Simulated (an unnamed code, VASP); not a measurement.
## One calculation of Tc, two programs

INCAR

```
PREC     = Accurate       # precision mode
ENCUT    = 520            # plane-wave cutoff, eV
EDIFF    = 1E-7           # SCF threshold, eV
ISMEAR   = -1             # smearing method
SIGMA    = 0.08           # smearing width, eV
LREAL    = F              # projectors in reciprocal space
LASPH    = T              # aspherical terms in the spheres
NELM     = 100            # most SCF steps
ALGO     = Normal         # electronic algorithm
ISIF     = 2              # what is computed and relaxed
LWAVE    = F              # write WAVECAR
LCHARG   = T              # write CHGCAR
GGA      = CA             # functional
LELF     = T              # ELF
LVHAR    = T            
NBANDS   = 20             # bands
```

File KPOINTS:

```
regular mesh
0
Gamma
  17 17 9
```

The input POSCAR:

```
Tc
1.0
    2.7308362218      0.0000000000      0.0000000000
   -1.3654181109      2.3649735417      0.0000000000
    0.0000000000      0.0000000000      4.3832908600
Tc
2
Direct
    0.3333333333      0.6666666667      0.2500000000
    0.6666666667      0.3333333333      0.7500000000
```

Input for the unnamed code:

```yaml
crystal:
  lattice:
    - [2.7308362218, 0.0, 0.0]
    - [-1.3654181109, 2.3649735417, 0.0]
    - [0.0, 0.0, 4.38329086]
  atoms:
    - { symbol: Tc, position: [0.3333333333, 0.6666666667, 0.25] }
    - { symbol: Tc, position: [0.6666666667, 0.3333333333, 0.75] }
kpoints:
  mp_grid: { grid: [17, 17, 9] }
  band_path:
    path:
      - [0.0, 0.0, 0.0]
      - [0.5, 0.0, 0.0]
      - [0.3333333333, 0.3333333333, 0.0]
      - [0.0, 0.0, 0.0]
      - [0.0, 0.0, 0.5]
      - [0.5, 0.0, 0.5]
      - [0.3333333333, 0.3333333333, 0.5]
      - [0.0, 0.0, 0.5]
      - [0.5, 0.0, 0.5]
    npoints: 5
scf:
  occupations: { method: fermi_dirac, width: 0.08 }
hamiltonian:
  xc: lda
  pseudopotentials: { kind: all_electron, lapw: { basis_error: 0.001 } }
output:
  forces: true
  stress: true
  eigenvalues: true
```

Change from the starting cell: volume scaled by 0.99.

Alike in both runs: task single point; functional LDA; k mesh 17 × 17 × 9; occupations fermi-dirac, width 0.08 eV; no spin polarisation.

```csv
,VASP,unnamed code
version,VASP 6.6.1,unnamed code
potentials or method,"VASP PAW LDA potentials, release 64 (Tc_pv), cutoff 520 eV","all-electron LAPW, scalar-relativistic"
```

|  | VASP | unnamed code | unnamed code less VASP |
| --- | --- | --- | --- |
| pressure (GPa) | -8.7 | -8.7 | -0.05 |
| traceless stress, the component that is largest in VASP (GPa) | -1.15 | -1.12 | +0.026 |

LDA's correlation is that of Perdew and Zunger in VASP and of Perdew and Wang (1992) in the unnamed code. The unnamed code ran all-electron here, and VASP with PAW potentials.

Cost of the runs:

- unnamed code: 44 s of wall time on 1 thread of an Intel Xeon Platinum 8375C (Ice Lake), started by `dft run input.yaml --threads 1 --pin off --max-ram 3072MiB --backend cpu --events-out ev --progress --plain --runs-dir out`.

Each time is that of a single run on a host shared with other jobs, which can slow it. A run may also have computed things that aren't shown. The unnamed code was a development build.
